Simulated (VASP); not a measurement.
# Sc2GaN3 (P-3m1) in VASP: further runs, part 2 of 3

VASP 6.6.1. Earlier steps stand in the parts before.

**3. Single point, PBE**

This run uses another cell than the first one, of 12.99 Å³/atom.

Input file INCAR:

```
SYSTEM = Sc2GaN3
PREC = Accurate ; ENCUT = 600
EDIFF = 1E-6 ; ISMEAR = 0
SIGMA = 0.15 ; LREAL = .False.
LASPH = .True. ; NELM = 120
ALGO = Normal ; ISIF = 2
LWAVE = .False. ; LCHARG = .False.
GGA = PE ; NBANDS = 34
GGA_COMPAT = .False.
```

Input file KPOINTS:

```
Automatic mesh
0
Gamma
  4 4 2
  0 0 0
```

Input file POSCAR:

```
Sc2GaN3
1.0
    3.2836344519      0.0000000000      0.0000000000
   -1.6418172260      2.8437108521      0.0000000000
    0.0000000000      0.0000000000      8.3471013339
Sc Ga N
2 1 3
Direct
    0.3333333333      0.6666666667      0.1447974259
    0.6666666667      0.3333333333      0.8552025741
    0.0000000000      0.0000000000      0.5000000000
    0.0000000000      0.0000000000      0.0000000000
    0.3333333333      0.6666666667      0.3754513578
    0.6666666667      0.3333333333      0.6245486422
```

Potentials or basis: VASP PAW PBE potentials, release 64 (Sc_sv, Ga_d, N).

Run with:

```console
$ cat potpaw_PBE.64/Sc_sv/POTCAR potpaw_PBE.64/Ga_d/POTCAR potpaw_PBE.64/N/POTCAR > POTCAR
$ mpirun -np 1 vasp_std > vasp.out
```

OUTCAR:

```text
SYSTEM = Sc2GaN3
   PREC = Accurate
   ENCUT = 600
   EDIFF = 1E-6
   ISMEAR = 0
   LREAL = .False.
   LASPH = .True.
   NELM = 120
   ISIF = 2
   GGA = PE

 ion  position               nearest neighbor table
   1  0.333  0.667  0.145-   5 1.93   4 2.25   4 2.25   4 2.25   2 3.07   2 3.07   2 3.07
   2  0.667  0.333  0.855-   6 1.93   4 2.25   4 2.25   4 2.25   1 3.07   1 3.07   1 3.07
   3  0.000  0.000  0.500-   5 2.16   6 2.16   6 2.16   5 2.16   6 2.16   5 2.16
   4  0.000  0.000  0.000-   1 2.25   2 2.25   2 2.25   1 2.25   2 2.25   1 2.25
   5  0.333  0.667  0.375-   1 1.93   3 2.16   3 2.16   3 2.16
   6  0.667  0.333  0.625-   2 1.93   3 2.16   3 2.16   3 2.16

  LATTYP: Found a hexagonal cell.
 ALAT       =     3.2836344519
 C/A-ratio  =     2.5420312328

  Lattice vectors:

 A1 = (   3.2836344519,   0.0000000000,   0.0000000000)
 A2 = (  -1.6418172260,   2.8437108521,   0.0000000000)
 A3 = (   0.0000000000,   0.0000000000,   8.3471013339)

Analysis of symmetry for initial positions (statically):
=====================================================================
 Subroutine PRICEL returns:
 Original cell was already a primitive cell.

 Routine SETGRP: Setting up the symmetry group for a
 hexagonal supercell.

 Subroutine GETGRP returns: Found 12 space group operations
 (whereof 12 operations were pure point group operations)
 out of a pool of 24 trial point group operations.

The static configuration has the point symmetry D_3d.

Analysis of symmetry for dynamics (positions and initial velocities):
=====================================================================
 Subroutine PRICEL returns:
 Original cell was already a primitive cell.

 Routine SETGRP: Setting up the symmetry group for a
 hexagonal supercell.

 Subroutine GETGRP returns: Found 12 space group operations
 (whereof 12 operations were pure point group operations)
 out of a pool of 24 trial point group operations.

The dynamic configuration has the point symmetry D_3d.

 Subroutine INISYM returns: Found 12 space group operations
 (whereof 12 operations are pure point group operations),
 and found     1 'primitive' translations

----------------------------------------------------------------------------------------

                                     Primitive cell

  volume of cell :      77.9428

  direct lattice vectors                    reciprocal lattice vectors
     3.283634452  0.000000000  0.000000000     0.304540598  0.175826596  0.000000000
    -1.641817226  2.843710852  0.000000000     0.000000000  0.351653193  0.000000000
     0.000000000  0.000000000  8.347101334     0.000000000  0.000000000  0.119802068

  length of vectors
     3.283634452  3.283634452  8.347101334     0.351653193  0.351653193  0.119802068

  position of ions in fractional coordinates (direct lattice)
     0.333333333  0.666666667  0.144797426
     0.666666667  0.333333333  0.855202574
     0.000000000  0.000000000  0.500000000
     0.000000000  0.000000000  0.000000000
     0.333333333  0.666666667  0.375451358
     0.666666667  0.333333333  0.624548642

  ion indices of the primitive-cell ions
   primitive index   ion index
                 1           1
                 2           2
                 3           3
                 4           4
                 5           5
                 6           6

[... 29 lines left out ...]
  0.250000  0.000000  0.000000      6.000000
  0.500000  0.000000  0.000000      3.000000
  0.250000  0.250000  0.000000      6.000000
  0.000000  0.000000  0.500000      1.000000
  0.250000  0.000000  0.500000      6.000000
  0.500000  0.000000  0.500000      3.000000
  0.250000  0.250000  0.500000      6.000000
   k-points           NKPTS =      8   k-points in BZ     NKDIM =      8   number of bands    NBANDS=     34
   number of dos      NEDOS =    301   number of ions     NIONS =      6
   total plane-waves  NPLWV =  54880
   dimension x,y,z NGX =    28 NGY =   28 NGZ =   70
   dimension x,y,z NGXF=    56 NGYF=   56 NGZF=  140
   ions per type =               2   1   3
   NGX,Y,Z   is equivalent  to a cutoff of  14.18, 14.18, 13.94 a.u.
   NGXF,Y,Z  is equivalent  to a cutoff of  28.35, 28.35, 27.88 a.u.
 SYSTEM =  Sc2GaN3
   PREC   = accura    normal or accurate (medium, high low for compatibility)
   ISTART =      0    job   : 0-new  1-cont  2-samecut
   ICHARG =      2    charge: 1-file 2-atom 10-const
   ISPIN  =      1    spin polarized calculation?
   LNONCOLLINEAR =      F non collinear calculations
   LSORBIT =      F    spin-orbit coupling
   LASPH  =      T    aspherical Exc in radial PAW
   ENCUT  =  600.0 eV  44.10 Ry    6.64 a.u.   6.56  6.56 16.67*2*pi/ulx,y,z
   NELM   =    120;   NELMIN=  2; NELMDL= -5     # of ELM steps
   EDIFF  = 0.1E-05   stopping-criterion for ELM
   LREAL  =      F    real-space projection
   EDIFFG = 0.1E-04   stopping-criterion for IOM
   NSW    =      0    number of steps for IOM
   IBRION =     -1    ionic relax: 0-MD 1-quasi-New 2-CG
   NFREE  =      0    steps in history (QN), initial steepest desc. (CG)
   ISIF   =      2    stress and relaxation
   ISYM   =      2    0-nonsym 1-usesym 2-fastsym
   POTIM  = 0.5000    time-step for ionic-motion
   TEBEG  =    0.0;   TEEND  =   0.0 temperature during run
   PSTRESS=    0.0 pullay stress
   NELECT =      50.0000    total number of electrons
   NUPDOWN=      -1.0000    fix difference up-down
   EMIN   =  10.00;   EMAX   =-10.00  energy-range for DOS
   EFERMI =   0.00;   METHOD = LEGACY
   ISMEAR =     0;   SIGMA  =   0.15  broadening in eV -4-tet -1-fermi 0-gaus
   EFERMI_NEDOS =   21; number of points for ismear=-14 and -15
   IALGO  =     38    algorithm
   IMIX   =      4    mixing-type and parameters
     AMIX     =   0.40;   BMIX     =  1.00
     AMIX_MAG =   1.60;   BMIX_MAG =  1.00
  volume/ion in A,a.u.               =      12.99        87.66
  Fermi-wavevector in a.u.,A,eV,Ry     =   1.411907  2.668118 27.122973  1.993482
  Thomas-Fermi vector in A             =   2.533710
   LORBIT       =      0    0 simple, 1 ext, 2 COOP (PROOUT), +10 PAW based schemes
   GGA     = PE    functional components
   LHFCALC =     F    Hartree Fock is set to
   AEXX    =    0.0000 exact exchange contribution
   IVDW    =     0    specifies the selected vdW correction
   LEPSILON=     F    determine dielectric tensor
   LRPA    =     F    only Hartree local field effects (RPA)
 non-spin polarized calculation
 Gauss-broadening in eV      SIGMA  =   0.15
  energy-cutoff  :      600.00
  volume of cell :       77.94
 maximum number of plane-waves:      2650
 NGX is ok and might be reduce to    28
   NGX = 13   NGY = 13   NGZ = 33

 number of electron      50.0000009 magnetization

 Free energy of the ion-electron system (eV)
  ---------------------------------------------------
  ext. energy  EPLUGINS =         0.00000000
  ---------------------------------------------------
  free energy    TOTEN  =       -43.85305183 eV

  energy without entropy =      -43.80631310  energy(sigma->0) =      -43.82968246

 E-fermi :   4.8248     XC(G=0): -11.0816

 val. band max:        4.8013642783   @ k =   0.2500   0.0000   0.5000
 cond. band min:       5.1705511794   @ k =   0.0000   0.0000   0.5000
 fundamental gap:      0.3691869011
 Fermi energy:         4.8248089567

 k-point     1 :       0.0000    0.0000    0.0000
  band No.  band energies     occupation
      1     -43.8569      2.00000
      2     -43.7852      2.00000
      3     -22.7029      2.00000
      4     -22.4913      2.00000
      5     -22.4913      2.00000
      6     -22.4402      2.00000
[... 285 lines left out ...]
     33      10.1517      0.00000
     34      10.2336      0.00000

------------------------ aborting loop because EDIFF is reached ----------------------------------------

  FORCE on cell =-STRESS in cart. coord.  units (eV):
  Direction    XX          YY          ZZ          XY          YZ          ZX
  --------------------------------------------------------------------------------------
  -------------------------------------------------------------------------------------
  Total        0.1663322      0.1663322      0.4842293     -0.0000000      0.0000000      0.0000000
  in kB        3.4190938      3.4190938      9.9537262     -0.0000000      0.0000000      0.0000000
  external PRESSURE =       5.5973046 kB  Pullay stress =       0.0000000 kB

 VOLUME and BASIS-vectors are now :
 -----------------------------------------------------------------------------
  energy-cutoff  :      600.00
  volume of cell :       77.94
      direct lattice vectors                 reciprocal lattice vectors
     3.283634452  0.000000000  0.000000000     0.304540598  0.175826596  0.000000000
    -1.641817226  2.843710852  0.000000000     0.000000000  0.351653193  0.000000000
     0.000000000  0.000000000  8.347101334     0.000000000  0.000000000  0.119802068

 POSITION                                       TOTAL-FORCE (eV/Angst)
 -----------------------------------------------------------------------------------
     -0.00000      1.89581      1.20864         0.000000     -0.000000     -0.071993
      1.64182      0.94790      7.13846        -0.000000      0.000000      0.071993
      0.00000      0.00000      4.17355        -0.000000      0.000000      0.000000
      0.00000      0.00000      0.00000        -0.000000      0.000000      0.000000
     -0.00000      1.89581      3.13393         0.000000     -0.000000      0.081256
      1.64182      0.94790      5.21317        -0.000000      0.000000     -0.081256
 -----------------------------------------------------------------------------------
    total drift:                                0.000000     -0.000000      0.000000

  FREE ENERGIE OF THE ION-ELECTRON SYSTEM (eV)
  ---------------------------------------------------
  free  energy   TOTEN  =       -43.8530518255 eV

  energy  without entropy=      -43.8063130997  energy(sigma->0) =      -43.82968246
```

Run time: 25 s. Hardware: 1 thread of Intel Xeon 6975P-C (Granite Rapids), shared host; peak memory 0.22 GiB.

What came out:

```yaml
Free_energy: -43.8531 eV
Pressure: 0.6 GPa
Largest_force: 0.081 eV/Å
Band_gap_on_the_k_mesh: zero (bands 25 and 26 overlap by 0.09 eV)
```

Forces on the atoms (eV/Å):
```
Sc   0.000  0.000 -0.072
Sc   0.000  0.000  0.072
Ga   0.000  0.000  0.000
N    0.000  0.000  0.000
N    0.000  0.000  0.081
N    0.000  0.000 -0.081
```

Levels at points of the mesh, in eV from the Fermi level:
```csv
k point,band 21,band 22,band 23,band 24,band 25,band 26,band 27,band 28,band 29,band 30
"(0.00, 0.00, 0.00)",-0.52,-0.37,-0.37,-0.31,-0.31,0.35,1.96,1.96,2.57,3.69
"(0.50, 0.00, 0.00)",-3.29,-1.92,-1.62,-0.81,-0.19,-0.11,2.17,2.64,3.85,3.85
"(0.00, 0.00, 0.50)",-0.69,-0.44,-0.44,-0.23,-0.23,0.35,1.98,1.98,2.62,3.64
"(0.50, 0.00, 0.50)",-3.24,-2.07,-1.90,-0.48,-0.11,-0.03,2.03,3.28,3.43,3.95
```

Caveat: the k points lie up to 0.55 Å⁻¹ apart.

**4. Single point, PBE**

Input file INCAR:

```
PREC     = Accurate       # precision mode
ENCUT    = 520            # plane-wave cutoff, eV
EDIFF    = 1E-6           # SCF threshold, eV
ISMEAR   = 0              # smearing method
SIGMA    = 0.15           # smearing width, eV
LREAL    = F              # projectors in reciprocal space
LASPH    = T              # aspherical terms in the spheres
NELM     = 60             # most SCF steps
ALGO     = Normal         # electronic algorithm
ISIF     = 2              # what is computed and relaxed
LWAVE    = F              # write WAVECAR
LCHARG   = F              # write CHGCAR
GGA      = PE             # functional
NBANDS   = 34             # bands
```

Input file KPOINTS:

```
regular mesh
0
Gamma
  4 4 2
```

Input file POSCAR:

```
Sc2GaN3
1.0
    3.1618061526      0.0000000000      0.0000000000
   -1.5809030763      2.7382044500      0.0000000000
    0.0000000000      0.0000000000      7.5696748792
Sc Ga N
2 1 3
Direct
    0.6666666667      0.3333333333      0.3263530367
    0.3333333333      0.6666666667      0.6736469633
    0.0000000000      0.0000000000      0.0000000000
    0.3333333333      0.6666666667      0.1583153866
    0.0000000000      0.0000000000      0.5000000000
    0.6666666667      0.3333333333      0.8416846134
```

Run with:

```console
$ cat potpaw_PBE.64/Sc_sv/POTCAR potpaw_PBE.64/Ga_d/POTCAR potpaw_PBE.64/N/POTCAR > POTCAR
$ mpirun -np 1 vasp_std > vasp.out
```

Run time: 15 s. Hardware: 1 thread of AMD EPYC 9R45 (Zen 5), shared host; peak memory 0.15 GiB.

The run converged. Its results:

```yaml
Free_energy: -47.8166 eV
Pressure: 0.5 GPa
Largest_force: 0.049 eV/Å
Band_gap_on_the_k_mesh: 0.81 eV (least direct gap 2.14 eV)
```

Forces on the atoms (eV/Å):
```
Sc   0.000  0.000  0.049
Sc   0.000  0.000 -0.049
Ga   0.000  0.000  0.000
N    0.000  0.000 -0.025
N    0.000  0.000  0.000
N    0.000  0.000  0.025
```

Levels at points of the mesh, in eV from the valence-band top:
```
           k point  band 23  band 24  band 25  band 26  band 27  band 28
(0.00, 0.00, 0.00)    -0.24    -0.24     0.00     2.45     2.91     2.91
(0.50, 0.00, 0.00)    -1.44    -1.36    -1.33     0.81     3.30     3.90
(0.00, 0.00, 0.50)    -1.46    -0.15    -0.15     2.86     2.94     2.94
(0.50, 0.00, 0.50)    -2.23    -1.29    -0.72     1.46     2.95     4.19
```

Caveat: the k points lie up to 0.57 Å⁻¹ apart. A k mesh can miss the band edges.

[end of part 2 of 3]
